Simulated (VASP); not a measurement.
Input of a VASP 6.6.1 run:

INCAR

```
PREC = Accurate ; ENCUT = 520
EDIFF = 1E-6 ; ISMEAR = 0
SIGMA = 0.05 ; LREAL = False
LASPH = True ; NELM = 80
ALGO = Normal ; ISIF = 2
LWAVE = False ; LCHARG = False
GGA = PE ; NBANDS = 44
```

KPOINTS

```
Automatic mesh
0
Gamma
  4 4 4
```

Contents of POSCAR:

```
CO2
1.0
    6.3352512761      0.0000000000      0.0000000000
    0.0000000000      6.3352512761      0.0000000000
    0.0000000000      0.0000000000      5.8930507370
C O
4 8
Direct
    0.0000000000      0.0000000000      0.0000000000
    0.5000000000      0.0000000000      0.5000000000
    0.5000000000      0.5000000000      0.0000000000
    0.0000000000      0.5000000000      0.5000000000
    0.1114834447      0.1114834447      0.1114834447
    0.3885165553      0.8885165553      0.6114834447
    0.6114834447      0.3885165553      0.8885165553
    0.8885165553      0.6114834447      0.3885165553
    0.8885165553      0.8885165553      0.8885165553
    0.6114834447      0.1114834447      0.3885165553
    0.3885165553      0.6114834447      0.1114834447
    0.1114834447      0.3885165553      0.6114834447
```

Potentials or basis: VASP PAW PBE potentials, release 64 (C, O).

Run with:

```console
$ cat potpaw_PBE.64/C/POTCAR potpaw_PBE.64/O/POTCAR > POTCAR
$ mpirun -np 1 vasp_std > vasp.out
```

Problem. Predict the band gap on the k mesh.

Solution. 6.37 eV.

Problem. What does it give for the pressure?

Solution. -4.3 GPa.

Forces on the atoms (eV/Å):
```
C    0.000  0.000  0.000
C    0.000  0.000  0.000
C    0.000  0.000  0.000
C    0.000  0.000  0.000
O   -1.103 -1.110 -1.019
O    1.103  1.110 -1.019
O   -1.103  1.110  1.019
O    1.103 -1.110  1.019
O    1.103  1.110  1.019
O   -1.103 -1.110  1.019
O    1.103 -1.110 -1.019
O   -1.103  1.110 -1.019
```

Caveat: the cell stands under tension; this functional lacks dispersion, which holds the molecules together, so the pressure and a relaxed volume are unreliable; forces of over 1 eV/Å act on the atoms, so gaps and moduli don't describe the material at rest. A k mesh can miss the band edges.

Run time: the PBE single point behind this (12 atoms in its input) took 4.5 min of wall time on one MPI rank of AMD EPYC 7R13 (Zen 3). The host was shared, so the time is rough.
